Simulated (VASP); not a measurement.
# AlNi3 (R-3m) in VASP: further runs, part 2 of 2

VASP 6.6.1. Earlier steps stand in the parts before.

### 3 Single point, PBE

Contents of INCAR:

```
ALGO = Fast ; EDIFF = 1E-6
ENCUT = 520 ; GGA = PE
ISIF = 2 ; ISMEAR = 0
LASPH = True ; LCHARG = True
LELF = True ; LREAL = False
LVHAR = True ; LWAVE = False
NBANDS = 43 ; NELM = 60
PREC = Accurate ; SIGMA = 0.2
```

Contents of KPOINTS:

```
k-points
0
Gamma
  6 6 4
```

Contents of POSCAR:

```
AlNi3
1.0
    3.9632796078     -2.2882005485     -0.8464838390
    0.0000000000      4.5764010969     -0.8464838390
    0.0000000000      0.0000000000      5.0789030339
Al Ni
2 6
Direct
    0.0000000000      0.0000000000      0.2500000000
    0.0000000000      0.0000000000      0.7500000000
    0.5000000000      0.5000000000      0.2500000000
    0.5000000000      0.5000000000      0.7500000000
    0.0000000000      0.5000000000      0.5000000000
    1.0000000000      0.5000000000      1.0000000000
    0.5000000000      0.0000000000      0.0000000000
    0.5000000000      0.0000000000      0.5000000000
```

Potentials or basis: VASP PAW PBE potentials, release 64 (Al, Ni).

Started as:

```sh
> cat potpaw_PBE.64/Al/POTCAR potpaw_PBE.64/Ni/POTCAR > POTCAR
> mpirun -np 1 vasp_std > vasp.out
```

OUTCAR:

```text
EDIFF = 1E-6
   ENCUT = 520
   GGA = PE
   ISIF = 2
   ISMEAR = 0
   LASPH = True
   LREAL = False
   NELM = 60
   PREC = Accurate

 ion  position               nearest neighbor table
   1  0.000  0.000  0.250-   3 2.44   3 2.44   6 2.44   5 2.44   7 2.44   8 2.44   2 2.54   2 2.54
                             4 2.85   4 2.85   6 2.85   5 2.85   7 2.85   8 2.85
   2  0.000  0.000  0.750-   4 2.44   4 2.44   5 2.44   6 2.44   8 2.44   7 2.44   1 2.54   1 2.54
                             3 2.85   3 2.85   6 2.85   5 2.85   7 2.85   8 2.85
   3  0.500  0.500  0.250-   1 2.44   1 2.44   7 2.44   8 2.44   6 2.44   5 2.44   4 2.54   4 2.54
                             2 2.85   2 2.85   8 2.85   7 2.85   5 2.85   6 2.85
   4  0.500  0.500  0.750-   2 2.44   2 2.44   8 2.44   7 2.44   5 2.44   6 2.44   3 2.54   3 2.54
                             1 2.85   1 2.85   8 2.85   7 2.85   5 2.85   6 2.85
   5  0.000  0.500  0.500-   8 2.44   8 2.44   1 2.44   2 2.44   3 2.44   4 2.44   6 2.54   6 2.54
                             7 2.85   7 2.85   2 2.85   1 2.85   3 2.85   4 2.85
   6  0.000  0.500  0.000-   7 2.44   7 2.44   2 2.44   1 2.44   4 2.44   3 2.44   5 2.54   5 2.54
                             8 2.85   8 2.85   2 2.85   1 2.85   3 2.85   4 2.85
   7  0.500  0.000  0.000-   6 2.44   6 2.44   4 2.44   3 2.44   2 2.44   1 2.44   8 2.54   8 2.54
                             5 2.85   5 2.85   4 2.85   3 2.85   1 2.85   2 2.85
   8  0.500  0.000  0.500-   5 2.44   5 2.44   3 2.44   4 2.44   1 2.44   2 2.44   7 2.54   7 2.54
                             6 2.85   6 2.85   4 2.85   3 2.85   1 2.85   2 2.85

  LATTYP: Found a base centered monoclinic cell.
 ALAT       =     4.8795067945
 B/A-ratio  =     1.6244591000
 C/A-ratio  =     1.0408640151
 COS(beta)  =    -0.3469546717

  Lattice vectors:

 A1 = (   3.9632796078,  -2.2882005485,  -0.8464838390)
 A2 = (   0.0000000000,   4.5764010969,  -0.8464838390)
 A3 = (   0.0000000000,   0.0000000000,   5.0789030339)

Analysis of symmetry for initial positions (statically):
=====================================================================
 Subroutine PRICEL returns following result:

  LATTYP: Found a trigonal (rhomboedric) cell.
 ALAT       =     4.6540285656
[... 176 lines left out ...]
   LRPA    =     F    only Hartree local field effects (RPA)
 non-spin polarized calculation
 RMM-DIIS sequential band-by-band and
 Gauss-broadening in eV      SIGMA  =   0.20
  energy-cutoff  :      520.00
  volume of cell :       92.12
 maximum number of plane-waves:      2501
 NGX is ok and might be reduce to    36

 number of electron      65.9999987 magnetization

 Free energy of the ion-electron system (eV)
  ---------------------------------------------------
  ext. energy  EPLUGINS =         0.00000000
  ---------------------------------------------------
  free energy    TOTEN  =       -42.45313184 eV

  energy without entropy =      -42.30198170  energy(sigma->0) =      -42.37755677

 E-fermi :   9.3435     XC(G=0): -12.5752

 val. band max:        9.3266884632   @ k =  -0.0000   0.0000   0.2500
 cond. band min:       9.3447379560   @ k =  -0.3333   0.5000   0.2500
 fundamental gap:      0.0180494928
 Fermi energy:         9.3435405464

 k-point     1 :       0.0000    0.0000    0.0000
  band No.  band energies     occupation
      1      -0.7319      2.00000
      2       4.4350      2.00000
      3       4.8169      2.00000
      4       5.0946      2.00000
      5       5.5747      2.00000
      6       5.5752      2.00000
[... 1093 lines left out ...]
     42      14.9570      0.00000
     43      16.2670      0.00000

 [... further k-points ...]

------------------------ aborting loop because EDIFF is reached ----------------------------------------

  FORCE on cell =-STRESS in cart. coord.  units (eV):
  Direction    XX          YY          ZZ          XY          YZ          ZX
  --------------------------------------------------------------------------------------
  -------------------------------------------------------------------------------------
  Total        0.0795519      0.0492088      0.1176934      0.0262779     -0.0109247     -0.0189221
  in kB        1.3836062      0.8558635      2.0469823      0.4570386     -0.1900084     -0.3291019
  external PRESSURE =       1.4288173 kB  Pullay stress =       0.0000000 kB

 VOLUME and BASIS-vectors are now :
 -----------------------------------------------------------------------------
  energy-cutoff  :      520.00
  volume of cell :       92.12
      direct lattice vectors                 reciprocal lattice vectors
     3.963279608 -2.288200548 -0.846483839     0.252316288  0.000000000  0.000000000
     0.000000000  4.576401097 -0.846483839     0.126158144  0.218512315  0.000000000
     0.000000000  0.000000000  5.078903034     0.063079072  0.036418719  0.196892910

 POSITION                                       TOTAL-FORCE (eV/Angst)
 -----------------------------------------------------------------------------------
      0.00000      0.00000      1.26973         0.000000      0.000000     -0.000000
      0.00000      0.00000      3.80918         0.000000      0.000000     -0.000000
      1.98164      1.14410      0.42324        -0.000000     -0.000000     -0.000000
      1.98164      1.14410      2.96269        -0.000000      0.000000      0.000000
      0.00000      2.28820      2.11621         0.000000     -0.000000      0.000000
      0.00000      2.28820     -0.42324         0.000000     -0.000000     -0.000000
      1.98164     -1.14410     -0.42324         0.000000      0.000000      0.000000
      1.98164     -1.14410      2.11621         0.000000      0.000000     -0.000000
 -----------------------------------------------------------------------------------
    total drift:                                0.000000      0.000000     -0.000000

  FREE ENERGIE OF THE ION-ELECTRON SYSTEM (eV)
  ---------------------------------------------------
  free  energy   TOTEN  =       -42.4531318395 eV

  energy  without entropy=      -42.3019817044  energy(sigma->0) =      -42.37755677
```

stdout:

```text
POSCAR found type information on POSCAR AlNi
 POSCAR found :  2 types and       8 ions
 scaLAPACK will be used
 LDA part: xc-table for (Slater+PW92), standard interpolation
 POSCAR, INCAR and KPOINTS ok, starting setup
 FFT: planning ... GRIDC
 FFT: planning ... GRID_SOFT
 FFT: planning ... GRID
 WAVECAR not read
 entering main loop
```

Wall time 2.6 min (1 thread of Intel Xeon Platinum 8488C (Sapphire Rapids), shared host); peak memory 0.3 GiB.

Results:

```
Free energy            : -42.4531 eV
Pressure               : 0.1 GPa
Band gap on the k mesh : zero (bands 33 and 34 overlap by 1.05 eV)
```

Spin polarisation is off, so any magnetic state and its effect on volume and gap are missing.

### 4 Single point, PBE

This run uses another cell than the first one, of 11.51 Å³/atom.

Contents of INCAR:

```
SYSTEM = AlNi3
PREC = Accurate
ENCUT = 520
EDIFF = 1E-7
ISMEAR = 0
SIGMA = 0.1
LREAL = .FALSE.
LASPH = .TRUE.
NELM = 60
ALGO = Fast
ISIF = 2
LWAVE = .FALSE.
LCHARG = .FALSE.
GGA = PE
NBANDS = 24
```

Contents of KPOINTS:

```
regular mesh
0
G
  18 18 18
  0 0 0
```

Contents of POSCAR:

```
AlNi3
1.0
    3.9632796078      2.2882005485      0.8464838390
   -3.9632796078      2.2882005485      0.8464838390
    0.0000000000     -4.5764010969      0.8464838390
Al Ni
1 3
Direct
    0.5000000000      0.5000000000      0.5000000000
    0.5000000000      0.0000000000      0.0000000000
    0.0000000000      0.0000000000      0.5000000000
    0.0000000000      0.5000000000      0.0000000000
```

Started as:

```sh
> cat potpaw_PBE.64/Al/POTCAR potpaw_PBE.64/Ni/POTCAR > POTCAR
> mpirun -np 1 vasp_std > vasp.out
```

Wall time 14 min (1 thread of Intel Xeon Platinum 8488C (Sapphire Rapids), shared host); peak memory 0.64 GiB.

The run converged. Its results:

```yaml
Free_energy: -21.1915 eV
Pressure: 0.1 GPa
Band_gap_on_the_k_mesh: zero (an odd number of electrons rules out a gap without spin polarisation)
```

Stress tensor (GPa, compression positive):
```
-0.02  0.00  0.00
 0.00 -0.02  0.00
 0.00  0.00  0.27
```

Levels at points of the mesh, in eV from the Fermi level:
| k point | band 14 | band 15 | band 16 | band 17 | band 18 | band 19 | band 20 | band 21 |
| --- | --- | --- | --- | --- | --- | --- | --- | --- |
| (0.00, 0.00, 0.00) | -0.64 | -0.51 | -0.49 | -0.49 | 0.33 | 0.44 | 3.15 | 4.99 |
| (0.50, 0.00, 0.00) | -0.34 | 0.11 | 0.27 | 0.86 | 2.64 | 2.69 | 3.48 | 5.53 |
| (0.50, 0.50, 0.00) | -0.83 | -0.78 | -0.63 | -0.44 | -0.28 | 1.30 | 7.42 | 7.49 |
| (0.50, 0.50, 0.50) | -0.47 | -0.39 | 0.02 | 0.21 | 0.21 | 3.35 | 4.14 | 4.14 |

The gap in the log of VASP goes by the Fermi energy; the results here count the filled bands.